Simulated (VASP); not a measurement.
Wanted: the native input for a VASP 6.6.1 run.

```yaml
Task: single point
Functional: PBEsol
Potentials_or_basis: VASP PAW PBE potentials, release 64 (Cs_sv, Sn_d, Br)
Cutoff: 500 eV
k_mesh: 1 × 1 × 1, shifted
Occupations: fermi-dirac, width 0.05 eV
Spin: no spin polarisation
Dipole_correction: no
Further_INCAR_settings: LREAL = Auto; ALGO = Normal; EDIFF = 1e-06; NBANDS = 202; ISYM = 0
```

The structure of CsSnBr3 lies in POSCAR:

```
CsSnBr3
1.0
   11.5000000000      0.0000000000      0.0000000000
    0.0000000000     11.5000000000      0.0000000000
    0.0000000000      0.0000000000     11.5000000000
Cs Sn Br
8 8 24
Direct
    0.0000000000      0.0000000000      0.0000000000
    0.0000000000      0.0000000000      0.5000000000
    0.0000000000      0.5000000000      0.0000000000
    0.0000000000      0.5000000000      0.5000000000
    0.5000000000      0.0000000000      0.0000000000
    0.5000000000      0.0000000000      0.5000000000
    0.5000000000      0.5000000000      0.0000000000
    0.5000000000      0.5000000000      0.5000000000
    0.2500000000      0.2500000000      0.2500000000
    0.2500000000      0.2500000000      0.7500000000
    0.2500000000      0.7500000000      0.2500000000
    0.2500000000      0.7500000000      0.7500000000
    0.7500000000      0.2500000000      0.2500000000
    0.7500000000      0.2500000000      0.7500000000
    0.7500000000      0.7500000000      0.2500000000
    0.7500000000      0.7500000000      0.7500000000
    0.2500000000      0.2500000000      0.0000000000
    0.2500000000      0.2500000000      0.5000000000
    0.2500000000      0.7500000000      0.0000000000
    0.2500000000      0.7500000000      0.5000000000
    0.7500000000      0.2500000000      0.0000000000
    0.7500000000      0.2500000000      0.5000000000
    0.7500000000      0.7500000000      0.0000000000
    0.7500000000      0.7500000000      0.5000000000
    0.0000000000      0.2500000000      0.2500000000
    0.0000000000      0.2500000000      0.7500000000
    0.0000000000      0.7500000000      0.2500000000
    0.0000000000      0.7500000000      0.7500000000
    0.5000000000      0.2500000000      0.2500000000
    0.5000000000      0.2500000000      0.7500000000
    0.5000000000      0.7500000000      0.2500000000
    0.5000000000      0.7500000000      0.7500000000
    0.2500000000      0.0000000000      0.2500000000
    0.2500000000      0.0000000000      0.7500000000
    0.2500000000      0.5000000000      0.2500000000
    0.2500000000      0.5000000000      0.7500000000
    0.7500000000      0.0000000000      0.2500000000
    0.7500000000      0.0000000000      0.7500000000
    0.7500000000      0.5000000000      0.2500000000
    0.7500000000      0.5000000000      0.7500000000
```

The input as run:

INCAR

```
SYSTEM = CsSnBr3
PREC = Accurate ; ENCUT = 500
EDIFF = 1E-6 ; ISMEAR = -1
SIGMA = 0.05 ; LREAL = Auto
LASPH = .True. ; NELM = 120
ALGO = Normal ; ISIF = 2
LWAVE = .False. ; LCHARG = .False.
GGA = PS ; ISYM = 0
NBANDS = 202 ; GGA_COMPAT = .False.
```

KPOINTS

```
Automatic mesh
0
Gamma
  1 1 1
  0.25 0.25 0.25
```

Potentials or basis: VASP PAW PBE potentials, release 64 (Cs_sv, Sn_d, Br).

Launch:

```bash
$ cat potpaw_PBE.64/Cs_sv/POTCAR potpaw_PBE.64/Sn_d/POTCAR potpaw_PBE.64/Br/POTCAR > POTCAR
$ mpirun -np 1 vasp_std > vasp.out
```

It gave:

The pressure is 0.0 GPa and the band gap on the k mesh is 2.29 eV.

Caveat: the PAW data sets were made with another functional, which shifts forces and pressure a little; spin-orbit coupling is left out, which moves the levels of the heavy elements; a shifted mesh leaves out Γ, where band edges can lie.

It took 27 min on 1 thread of Oxide Virtual Turin-like Processor, on a shared host, peak memory 1.5 GiB.
